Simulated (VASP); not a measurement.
A run of VASP 6.6.1 is set up as follows.

INCAR

```
SYSTEM = ZrSe2
ALGO = Normal
DIPOL = 0.5 0.5 0.500
EDIFF = 1E-6
ENCUT = 400
GGA = PE
GGA_COMPAT = .False.
IDIPOL = 3
ISIF = 2
ISMEAR = -1
LASPH = .True.
LCHARG = .True.
LDIPOL = .True.
LELF = .True.
LREAL = .False.
LVACPOTAV = .True.
LVHAR = .True.
LWAVE = .False.
NBANDS = 33
NELM = 120
NELMDL = -8
PREC = Accurate
SIGMA = 0.05
```

KPOINTS

```
k-points
0
Gamma
  8 8 1
  0 0 0
```

File POSCAR:

```
ZrSe2
1.0
    3.7979980585      0.0000000000      0.0000000000
   -1.8989990293      3.2891628023      0.0000000000
    0.0000000000      0.0000000000     24.2880000000
Se Zr
4 2
Direct
    0.6666666667      0.3333333334      0.3087944664
    0.3333333333      0.6666666666      0.4362648221
    0.6666666667      0.3333333334      0.5637351779
    0.3333333333      0.6666666666      0.6912055336
    0.0000000000      0.0000000000      0.3725296443
    0.0000000000      0.0000000000      0.6274703557
```

Potentials or basis: VASP PAW PBE potentials, release 64 (Se, Zr_sv).

Launch:

```bash
$ cat potpaw_PBE.64/Se/POTCAR potpaw_PBE.64/Zr_sv/POTCAR > POTCAR
$ mpirun -np 1 vasp_std > vasp.out
```

(1) What does it give for the largest force?

(2) Estimate the band gap on the k mesh.

Answers

(1) 0.368 eV/Å.

(2) 0.52 eV (least direct gap 1.11 eV).

Caveat: semilocal functionals underestimate gaps, and a narrow one can read as zero.

Cost: the PBE single point behind this (6 atoms in its input) took 3.1 min on one MPI rank of Intel Xeon 8481C. The host was shared, so the time is rough.
